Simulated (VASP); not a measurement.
The system is Ta.

```xyz
1
Lattice="-1.6513 1.6513 1.6513 1.6513 -1.6513 1.6513 1.6513 1.6513 -1.6513" Properties=species:S:1:pos:R:3 pbc="T T T"
Ta    0.0000    0.0000    0.0000
```

```yaml
Program: VASP 6.6.1
Task: relaxation of cell and atoms
Functional: LDA
Potentials_or_basis: VASP PAW LDA potentials, release 64 (Ta_pv)
Cutoff: 500 eV
k_mesh: 13 × 13 × 13
Occupations: gaussian, width 0.05 eV
Spin: no spin polarisation
```

At the start: pressure -7.6 GPa; volume 18.01 Å³/atom.

Task: Where does the relaxation end?

Result: Over 3 steps the energy falls by 17.4 meV/atom and the volume is 17.31 Å³/atom (-3.9 %); space group Im-3m (No. 229, to 0.1 Å) before and after.

The path:
| step | energy change (eV) | largest force (eV/Å) | pressure (GPa) | volume (Å³) |
| --- | --- | --- | --- | --- |
| 1 | 0.0000 | 0.0000 | -7.63 | 18.01 |
| 2 | 0.0678 | 0.0000 | 20.85 | 15.87 |
| 3 | -0.0174 | 0.0000 | -0.16 | 17.31 |

Final structure:
```
CELL_PARAMETERS angstrom
-1.62951 1.62951 1.62951
1.62951 -1.62951 1.62951
1.62951 1.62951 -1.62951
ATOMIC_POSITIONS crystal
Ta 0.00000 0.00000 0.00000
```

The LDA cell relaxation behind this took 16 s of wall time on one MPI rank of Intel Xeon 8481C. The command was `mpirun -np 1 vasp_std > vasp.out`. The host was shared with other jobs.
